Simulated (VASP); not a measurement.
# CaNiN2 (Pmmn) in VASP: a series of runs

Runs on CaNiN2. Level: PBE. Tasks: single point.

Everything below comes from runs of VASP 6.6.1. Logs are shortened: lines on timing, memory, paths and dates and some standing lists are left out, and cuts for length are marked.

**1. The cell of the first run**

It takes space group Pmmn (No. 59, orthorhombic). Conventional cell: a = 3.500 Å, b = 3.814 Å, c = 7.307 Å, α = 90.00°, β = 90.00°, γ = 90.00°. Within 3.0 Å of Ca (site symmetry mm2) lie 7 N at 2.30 to 2.94 Å. Ni (site symmetry mm2) has 5 N at 1.83 to 1.96 Å within 2.4 Å. N (site symmetry mm2) has 4 Ni at 1.93 to 1.96 Å and 4 N at 2.61 Å within 2.7 Å. N (site symmetry mm2) has 1 Ni at 1.83 Å and 1 Ca at 2.30 Å within 2.4 Å.

**2. Single point, PBE**

INCAR

```
SYSTEM = CaNiN2
PREC = Accurate
ENCUT = 520
EDIFF = 1E-6
ISMEAR = -1
SIGMA = 0.0869
LREAL = .False.
LASPH = .True.
NELM = 100
ALGO = Normal
ISIF = 2
LWAVE = .False.
LCHARG = .False.
GGA = PE
NBANDS = 40
```

KPOINTS

```
Automatic mesh
0
Gamma
  5 5 3
  0 0 0
```

POSCAR

```
CaNiN2
1.0
    3.8136340000      0.0000000000      0.0000000000
    0.0000000000      3.5003280100      0.0000000000
    0.0000000000      0.0000000000      7.3066967500
Ca Ni N
2 2 4
Direct
    0.2500000000      0.7500000000      0.8490000000
    0.7500000000      0.2500000000      0.1510000000
    0.2500000000      0.7500000000      0.4140000000
    0.7500000000      0.2500000000      0.5860000000
    0.2500000000      0.2500000000      0.5255000000
    0.7500000000      0.7500000000      0.4745000000
    0.2500000000      0.7500000000      0.1632000000
    0.7500000000      0.2500000000      0.8368000000
```

Potentials or basis: VASP PAW PBE potentials, release 64 (Ca_sv, Ni, N).

Run with:

```
cat potpaw_PBE.64/Ca_sv/POTCAR potpaw_PBE.64/Ni/POTCAR potpaw_PBE.64/N/POTCAR > POTCAR
mpirun -np 1 vasp_std > vasp.out
```

OUTCAR:

```text
SYSTEM = CaNiN2
   PREC = Accurate
   ENCUT = 520
   EDIFF = 1E-6
   ISMEAR = -1
   LREAL = .False.
   LASPH = .True.
   NELM = 100
   ISIF = 2
   GGA = PE

 ion  position               nearest neighbor table
   1  0.250  0.750  0.849-   7 2.30
   2  0.750  0.250  0.151-   8 2.30
   3  0.250  0.750  0.414-   7 1.83   5 1.93   5 1.93   6 1.96   6 1.96   4 2.88   4 2.88   4 2.88
                             4 2.88
   4  0.750  0.250  0.586-   8 1.83   6 1.93   6 1.93   5 1.96   5 1.96   3 2.88   3 2.88   3 2.88
                             3 2.88
   5  0.250  0.250  0.526-   3 1.93   3 1.93   4 1.96   4 1.96
   6  0.750  0.750  0.474-   4 1.93   4 1.93   3 1.96   3 1.96
   7  0.250  0.750  0.163-   3 1.83   1 2.30
   8  0.750  0.250  0.837-   4 1.83   2 2.30

  LATTYP: Found a simple orthorhombic cell.
 ALAT       =     3.5003280100
 B/A-ratio  =     1.0895076087
 C/A-ratio  =     2.0874320147

  Lattice vectors:

 A1 = (   0.0000000000,  -3.5003280100,   0.0000000000)
 A2 = (   3.8136340000,   0.0000000000,   0.0000000000)
 A3 = (   0.0000000000,   0.0000000000,   7.3066967500)

Analysis of symmetry for initial positions (statically):
=====================================================================
 Subroutine PRICEL returns:
 Original cell was already a primitive cell.

 Routine SETGRP: Setting up the symmetry group for a
 simple orthorhombic supercell.

 Subroutine GETGRP returns: Found  8 space group operations
 (whereof  2 operations were pure point group operations)
 out of a pool of  8 trial point group operations.

The static configuration has the point symmetry S_2 .
 The point group associated with its full space group is D_2h.

Analysis of symmetry for dynamics (positions and initial velocities):
=====================================================================
 Subroutine PRICEL returns:
 Original cell was already a primitive cell.

 Routine SETGRP: Setting up the symmetry group for a
 simple orthorhombic supercell.

 Subroutine GETGRP returns: Found  8 space group operations
 (whereof  2 operations were pure point group operations)
 out of a pool of  8 trial point group operations.

The dynamic configuration has the point symmetry S_2 .
 The point group associated with its full space group is D_2h.

 Subroutine INISYM returns: Found  8 space group operations
 (whereof  2 operations are pure point group operations),
 and found     1 'primitive' translations

[... 102 lines left out ...]
   NSW    =      0    number of steps for IOM
   IBRION =     -1    ionic relax: 0-MD 1-quasi-New 2-CG
   NFREE  =      0    steps in history (QN), initial steepest desc. (CG)
   ISIF   =      2    stress and relaxation
   ISYM   =      2    0-nonsym 1-usesym 2-fastsym
   POTIM  = 0.5000    time-step for ionic-motion
   TEBEG  =    0.0;   TEEND  =   0.0 temperature during run
   PSTRESS=    0.0 pullay stress
   NELECT =      60.0000    total number of electrons
   NUPDOWN=      -1.0000    fix difference up-down
   EMIN   =  10.00;   EMAX   =-10.00  energy-range for DOS
   EFERMI =   0.00;   METHOD = LEGACY
   ISMEAR =    -1;   SIGMA  =   0.09  broadening in eV -4-tet -1-fermi 0-gaus
   EFERMI_NEDOS =   21; number of points for ismear=-14 and -15
   IALGO  =     38    algorithm
   IMIX   =      4    mixing-type and parameters
     AMIX     =   0.40;   BMIX     =  1.00
     AMIX_MAG =   1.60;   BMIX_MAG =  1.00
  volume/ion in A,a.u.               =      12.19        82.28
  Fermi-wavevector in a.u.,A,eV,Ry     =   1.392309  2.631083 26.375226  1.938524
  Thomas-Fermi vector in A             =   2.516064
   LORBIT       =      0    0 simple, 1 ext, 2 COOP (PROOUT), +10 PAW based schemes
   GGA     = PE    functional components
   LHFCALC =     F    Hartree Fock is set to
   AEXX    =    0.0000 exact exchange contribution
   IVDW    =     0    specifies the selected vdW correction
   LEPSILON=     F    determine dielectric tensor
   LRPA    =     F    only Hartree local field effects (RPA)
 non-spin polarized calculation
  energy-cutoff  :      520.00
  volume of cell :       97.54
 maximum number of plane-waves:      2644
   NGX = 15   NGY = 13   NGZ = 27

 number of electron      60.0000013 magnetization

 Free energy of the ion-electron system (eV)
  ---------------------------------------------------
  ext. energy  EPLUGINS =         0.00000000
  ---------------------------------------------------
  free energy    TOTEN  =       -48.54128350 eV

  energy without entropy =      -48.38249702  energy(sigma->0) =      -48.46189026

 E-fermi :   5.1593     XC(G=0): -11.1430

 val. band max:        5.1522446286   @ k =   0.4000   0.2000   0.3333
 cond. band min:       5.1627601150   @ k =   0.0000   0.4000   0.3333
 fundamental gap:      0.0105154864
 Fermi energy:         5.1593331300

 k-point     1 :       0.0000    0.0000    0.0000
  band No.  band energies     occupation
      1     -34.1237      2.00000
      2     -34.0612      2.00000
      3     -15.4213      2.00000
      4     -15.1865      2.00000
      5     -15.1516      2.00000
      6     -15.1040      2.00000
[... 763 lines left out ...]
     39      11.7306      0.00000
     40      11.8092      0.00000

------------------------ aborting loop because EDIFF is reached ----------------------------------------

  FORCE on cell =-STRESS in cart. coord.  units (eV):
  Direction    XX          YY          ZZ          XY          YZ          ZX
  --------------------------------------------------------------------------------------
  -------------------------------------------------------------------------------------
  Total       -2.3708876     -0.2841189      2.6685671      0.0000000      0.0000000      0.0000000
  in kB      -38.9450906     -4.6670435     43.8348856      0.0000000      0.0000000      0.0000000
  external PRESSURE =       0.0742505 kB  Pullay stress =       0.0000000 kB

 VOLUME and BASIS-vectors are now :
 -----------------------------------------------------------------------------
  energy-cutoff  :      520.00
  volume of cell :       97.54
      direct lattice vectors                 reciprocal lattice vectors
     3.813634000  0.000000000  0.000000000     0.262217087  0.000000000  0.000000000
     0.000000000  3.500328010  0.000000000     0.000000000  0.285687512  0.000000000
     0.000000000  0.000000000  7.306696750     0.000000000  0.000000000  0.136860750

 POSITION                                       TOTAL-FORCE (eV/Angst)
 -----------------------------------------------------------------------------------
      0.95341      2.62525      6.20339         0.000000      0.000000     -0.957937
      2.86023      0.87508      1.10331         0.000000      0.000000      0.957937
      0.95341      2.62525      3.02497        -0.000000      0.000000     -0.551346
      2.86023      0.87508      4.28172         0.000000      0.000000      0.551346
      0.95341      0.87508      3.83967         0.000000      0.000000      0.110464
      2.86023      2.62525      3.46703         0.000000      0.000000     -0.110464
      0.95341      2.62525      1.19245         0.000000      0.000000     -0.174266
      2.86023      0.87508      6.11424         0.000000      0.000000      0.174266
 -----------------------------------------------------------------------------------
    total drift:                                0.000000      0.000000      0.000000

  FREE ENERGIE OF THE ION-ELECTRON SYSTEM (eV)
  ---------------------------------------------------
  free  energy   TOTEN  =       -48.5412834989 eV

  energy  without entropy=      -48.3824970162  energy(sigma->0) =      -48.46189026
```

It took 1.7 min on 1 thread of Intel Xeon Platinum 8488C (Sapphire Rapids), shared host; peak memory 0.22 GiB.

What came out:

```yaml
Free_energy: -48.5413 eV
Pressure: 0.0 GPa
Largest_force: 0.958 eV/Å
Band_gap_on_the_k_mesh: zero (bands 30 and 31 overlap by 0.91 eV)
```

Forces in eV/Å, atoms in the order of the input:
```
Ca   0.000  0.000 -0.958
Ca   0.000  0.000  0.958
Ni   0.000  0.000 -0.551
Ni   0.000  0.000  0.551
N    0.000  0.000  0.110
N    0.000  0.000 -0.110
N    0.000  0.000 -0.174
N    0.000  0.000  0.174
```

Caveat: the run has no spin polarisation. Spin polarisation is off, so any magnetic state and its effect on volume and gap are missing.

**3. Single point, PBE, non-collinear spin, zero start, spin-orbit coupling**

INCAR

```
PREC     = Accurate       # precision mode
ENCUT    = 520            # plane-wave cutoff, eV
EDIFF    = 1E-6           # SCF threshold, eV
ISMEAR   = 1              # smearing method
SIGMA    = 0.15           # smearing width, eV
LREAL    = F              # projectors in reciprocal space
LASPH    = T              # aspherical terms in the spheres
NELM     = 150            # most SCF steps
ALGO     = Normal         # electronic algorithm
ISIF     = 2              # what is computed and relaxed
LWAVE    = F              # write WAVECAR
LCHARG   = F              # write CHGCAR
MAGMOM   = 0 0 0 0 0 0 0 0 0 0 0 0 0 0 0 0 0 0 0 0 0 0 0 0 # initial moments
LORBIT   = 11             # projections on sites
LSORBIT  = T              # spin-orbit coupling
GGA_COMPAT= F            
LORBMOM  = T            
LMAXMIX  = 4              # l up to which the mixer works
GGA      = PE             # functional
NBANDS   = 78             # bands
```

KPOINTS

```
regular mesh
0
Gamma
  5 5 3
```

POSCAR is that of step 2.

Potentials or basis: VASP PAW PBE potentials, release 64 (Ca_sv, Ni, N).

Run with:

```
cat potpaw_PBE.64/Ca_sv/POTCAR potpaw_PBE.64/Ni/POTCAR potpaw_PBE.64/N/POTCAR > POTCAR
mpirun -np 1 vasp_ncl > vasp.out
```

Run time: 8.2 min. Hardware: 1 thread of Intel Xeon Platinum 8488C (Sapphire Rapids), shared host; peak memory 0.47 GiB.

The run converged. Its results:

* Free energy: -48.4892 eV
* Pressure: -0.1 GPa
* Largest force: 0.936 eV/Å
* Net moment: 0.00 μB per cell
* Valence electrons inside the program's atomic spheres: Ca 8.20; Ni 9.54; N 3.60

Forces in eV/Å, atoms in the order of the input:
```
Ca   0.000  0.000 -0.936
Ca   0.000  0.000  0.936
Ni   0.000  0.000 -0.566
Ni   0.000  0.000  0.566
N    0.000  0.000  0.108
N    0.000  0.000 -0.108
N    0.000  0.000 -0.153
N    0.000  0.000  0.153
```

Stress tensor (GPa, compression positive):
```
-4.21  0.00  0.00
 0.00 -0.55  0.00
 0.00  0.00  4.34
```

Moments on the atoms (μB; x, y, z):
```
Ca  0.00 0.00 0.00
Ca  0.00 0.00 0.00
Ni  0.00 0.00 0.00
Ni  0.00 0.00 0.00
N   0.00 0.00 0.00
N   0.00 0.00 0.00
N   0.00 0.00 0.00
N   0.00 0.00 0.00
```

(Continued in part 2 of 2.)
